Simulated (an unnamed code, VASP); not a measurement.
**HC6: VASP beside the unnamed code**

Contents of INCAR:

```
SYSTEM = HC6
  PREC = Accurate
  ENCUT = 520
  EDIFF = 1E-6
  ISMEAR = 0
  SIGMA = 0.1
  LREAL = .False.
  LASPH = .True.
  NELM = 60
  ALGO = Normal
  ISIF = 2
  LWAVE = .False.
  LCHARG = .False.
  LDIPOL = .True.
  IDIPOL = 3
  DIPOL = 0.5 0.5 0.299
  GGA = CA
  NBANDS = 38
```

File KPOINTS:

```
Automatic mesh
0
Gamma
  6 3 1
  0 0 0
```

Contents of POSCAR:

```
HC6
1.0
    4.8895256614      0.0000000000      0.0000000000
   -1.2223814153      8.7849592876      0.0000000000
    0.0000000000      0.0000000000     22.7474729025
C H
12 2
Direct
    0.0193612757      0.0774451030      0.1758437088
    0.5193612758      0.0774451030      0.1758437088
    0.2742015947      0.0968063788      0.2059542860
    0.7742015947      0.0968063788      0.2059542860
    0.2838822326      0.1355289303      0.2661754406
    0.7838822326      0.1355289303      0.2661754406
    0.0386279421      0.1545151615      0.2955067254
    0.5386279421      0.1545151615      0.2955067254
    0.0488684834      0.1954807970      0.3583587359
    0.5488684834      0.1954807970      0.3583587359
    0.3031723044      0.2126952264      0.3845470194
    0.8031723044      0.2126952264      0.3845470194
    0.0488684834      0.1289050446      0.4043294366
    0.0488684834      0.2620565494      0.4043294366
```

Input for the unnamed code:

```yaml
crystal:
  lattice:
    - [4.8895256614, 0.0, 0.0]
    - [-1.2223814153, 8.7849592876, 0.0]
    - [0.0, 0.0, 22.7474729025]
  atoms:
    - { symbol: C, position: [0.0193612757, 0.077445103, 0.1758437088] }
    - { symbol: C, position: [0.5193612758, 0.077445103, 0.1758437088] }
    - { symbol: C, position: [0.2742015947, 0.0968063788, 0.205954286] }
    - { symbol: C, position: [0.7742015947, 0.0968063788, 0.205954286] }
    - { symbol: C, position: [0.2838822326, 0.1355289303, 0.2661754406] }
    - { symbol: C, position: [0.7838822326, 0.1355289303, 0.2661754406] }
    - { symbol: C, position: [0.0386279421, 0.1545151615, 0.2955067254] }
    - { symbol: C, position: [0.5386279421, 0.1545151615, 0.2955067254] }
    - { symbol: C, position: [0.0488684834, 0.195480797, 0.3583587359] }
    - { symbol: C, position: [0.5488684834, 0.195480797, 0.3583587359] }
    - { symbol: C, position: [0.3031723044, 0.2126952264, 0.3845470194] }
    - { symbol: C, position: [0.8031723044, 0.2126952264, 0.3845470194] }
    - { symbol: H, position: [0.0488684834, 0.1289050446, 0.4043294366] }
    - { symbol: H, position: [0.0488684834, 0.2620565494, 0.4043294366] }
basis:
  ecutwfc: 420
kpoints:
  mp_grid: { grid: [6, 3, 1] }
hamiltonian:
  xc: lda
scf:
  occupations: { method: gaussian, width: 0.1 }
output:
  forces: true
  eigenvalues: true
efield:
  axis: 3
  dipole_correction: true
  ramp_width: 0.04
```

Alike in both runs: task single point; functional LDA; k mesh 6 × 3 × 1; occupations gaussian, width 0.1 eV; no spin polarisation.

|  | VASP | unnamed code |
| --- | --- | --- |
| version | VASP 6.6.1 | unnamed code |
| potentials or method | VASP PAW LDA potentials, release 64 (C, H) | scalar-relativistic, plane waves, PAW |
| plane-wave cutoff (eV) | 520 | 420 |
| valence electrons in the cell | 50 | 50 |

```tsv
	VASP	unnamed code	unnamed code less VASP
gap on the k mesh at the Fermi level (eV)	none	none	-
rms of the force components (eV/Å)	2.409	2.400	-0.0091
```

LDA's correlation is that of Perdew and Zunger in VASP and of Perdew and Wang (1992) in the unnamed code. Atom by atom the forces differ by 0.028 eV/Å (rms over components). A gap of «none» marks a metal or a gap that the smearing closes.

How long it took:

|  | VASP | unnamed code |
| --- | --- | --- |
| wall time | not given | 39 s |
| run on | 1 core | 1 thread |
| processor | Intel Xeon 8259CL | Arm Neoverse V2 |
| launch command | `mpirun -np 1 vasp_std > vasp.out` | `dft run input.yaml --threads 1 --pin off --max-ram 3072MiB --backend cpu --events-out ev --progress --plain --runs-dir out` |

Each run was timed once on a host shared with other jobs, which can slow it. A time includes anything else that the run computed. The unnamed code was a development build.
